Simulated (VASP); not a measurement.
A run of VASP 6.6.1 is set up as follows.

INCAR

```
PREC = Accurate ; ENCUT = 520
EDIFF = 1E-6 ; ISMEAR = 1
SIGMA = 0.1 ; LREAL = Auto
LASPH = T ; NELM = 120
ALGO = Normal ; ISIF = 2
LWAVE = F ; LCHARG = T
GGA = PE ; LELF = T
LVHAR = T ; NBANDS = 158
GGA_COMPAT = F
```

KPOINTS

```
Automatic mesh
0
Gamma
  2 2 3
```

File POSCAR:

```
W15C16
1.0
   -2.9220740600      5.0611807300      5.6926483200
    5.8441481100      0.0000000000      5.6926483200
    2.9220740600      5.0611807300      0.0000000000
W C
15 16
Direct
   -0.0010033900      0.0008150000      0.0050933900
    0.2511776000      0.2418980100      0.2510884400
    0.0096903000     -0.0107940000      0.5016127400
    0.2659719400      0.2553881900      0.7364006400
    0.0036870600      0.4973480100      0.0018583900
    0.3763937900      0.6467501500      0.4112002500
    0.0172584700      0.5089935900      0.4856673900
    0.2446488800      0.7555650700      0.8014641800
    0.4929601600     -0.0138452300      0.0044570800
    0.7470965700      0.2507429100      0.2588820400
    0.4985417800     -0.0054981200      0.5004723100
    0.7545408800      0.2479346900      0.7351919000
    0.4996939000      0.4954390600     -0.0105491500
    0.7472047400      0.7351130400      0.2540029600
    0.7606487100      0.7481596000      0.7343194900
    0.0339163500      0.2091856100      0.1308543500
    0.2969039900      0.4516091900      0.3558273100
    0.0358834900      0.2131707300      0.6312946700
    0.2857779400      0.4654875500      0.8783239000
    0.0207576500      0.7136482200      0.1264285500
    0.2902372200      0.9409655800      0.4003914100
    0.0527398500      0.7073219500      0.6390509100
    0.2857820100      0.9789172600      0.8648729300
    0.5396748700      0.2070667600      0.1142965000
    0.8077722700      0.4580721100      0.3664891300
    0.5402619800      0.1915509700      0.6309467400
    0.7893630100      0.4592644300      0.8639786400
    0.5538693900      0.7068609800      0.0770300500
    0.7867703300      0.9651521400      0.3637281600
    0.5296254200      0.7031305200      0.6241228500
    0.7879617900      0.9632332600      0.8693082600
```

Potentials or basis: VASP PAW PBE potentials, release 64 (W_sv, C).

Command:

```console
$ cat potpaw_PBE.64/W_sv/POTCAR potpaw_PBE.64/C/POTCAR > POTCAR
$ mpirun -np 1 vasp_std > vasp.out
```

(1) Predict the pressure.

(2) Predict the largest force.

(3) Predict the band gap on the k mesh.

Answers

(1) 0.9 GPa.

(2) 2.166 eV/Å.

(3) zero (bands 137 and 138 overlap by 0.20 eV).

Caveat: the k points lie up to 0.42 Å⁻¹ apart; spin-orbit coupling is left out, which moves the levels of the heavy elements.

The PBE single point behind this (31 atoms in its input) took 49 min on one MPI rank of Intel Xeon 8259CL. The host was shared with other jobs, which can slow a run.
